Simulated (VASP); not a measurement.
Write the native input for VASP 6.6.1 that does the following.

```
Task                   : relaxation of cell and atoms
Functional             : PBE
Dispersion             : D4
Potentials or basis    : VASP PAW PBE potentials, release 64 (V_sv)
Cutoff                 : 600 eV
k mesh                 : 12 × 12 × 6
Occupations            : fermi-dirac, width 0.05 eV
Spin                   : collinear spin, ferromagnetic start
Starting moments       : [2.0, 2.0] μB
Dipole correction      : no
Further INCAR settings : ALGO = Normal; EDIFF = 1e-06; IBRION = 2; EDIFFG = -0.01; NSW = 60; ISIF = 3
```

The structure of V lies in POSCAR:

```
V
1.0
    2.6042941027      0.0000000000      0.0000000000
   -1.3021470513      2.2553848518      0.0000000000
    0.0000000000      0.0000000000      4.7233360000
V
2
Direct
    0.3333333333      0.6666666667      0.2500000000
    0.6666666667      0.3333333333      0.7500000000
```

This isn't the form of V at room conditions, which is bcc.

These files were run (other wordings do the same):

INCAR

```
SYSTEM = V
  ALGO = Normal
  EDIFF = 1E-6
  EDIFFG = -0.01
  ENCUT = 600
  GGA = PE
  IBRION = 2
  ISIF = 3
  ISMEAR = -1
  ISPIN = 2
  IVDW = 13
  LASPH = .TRUE.
  LCHARG = .FALSE.
  LMAXMIX = 4
  LORBIT = 11
  LREAL = .FALSE.
  LWAVE = .FALSE.
  MAGMOM = 2 2
  NELM = 150
  NSW = 60
  PREC = Accurate
  SIGMA = 0.05
```

KPOINTS

```
k-points
0
G
  12 12 6
  0 0 0
```

Potentials or basis: VASP PAW PBE potentials, release 64 (V_sv).

Command:

```sh
$ cat potpaw_PBE.64/V_sv/POTCAR > POTCAR
$ mpirun -np 1 vasp_std > vasp.out
```

It gave:

| Item | Value |
| --- | --- |
| Relaxed volume | 13.55 Å³/atom |
| Relaxed cell | a = 2.589 Å, b = 2.589 Å, c = 4.671 Å, α = 90.00°, β = 90.00°, γ = 120.00° |
| Space group after relaxing (to 0.1 Å) | P6_3/mmc (No. 194) |
| Energy gained by relaxing | 4.1 meV/atom |
| Ionic steps | 5 |
| Pressure after relaxing | 0.1 GPa |
| Band gap on the k mesh | zero (filled and empty bands overlap) |
| Net moment | 0.00 μB per cell |
| Valence electrons inside the program's atomic spheres | V 11.66 |
| Dispersion energy per atom | -0.326 eV |

Caveat: the moments typed at the start vanished in this run.

Run time: 2.4 min on 1 thread of Intel(R) Xeon(R) Platinum 8488C (Sapphire Rapids), with other jobs on the host, peak memory 0.23 GiB.
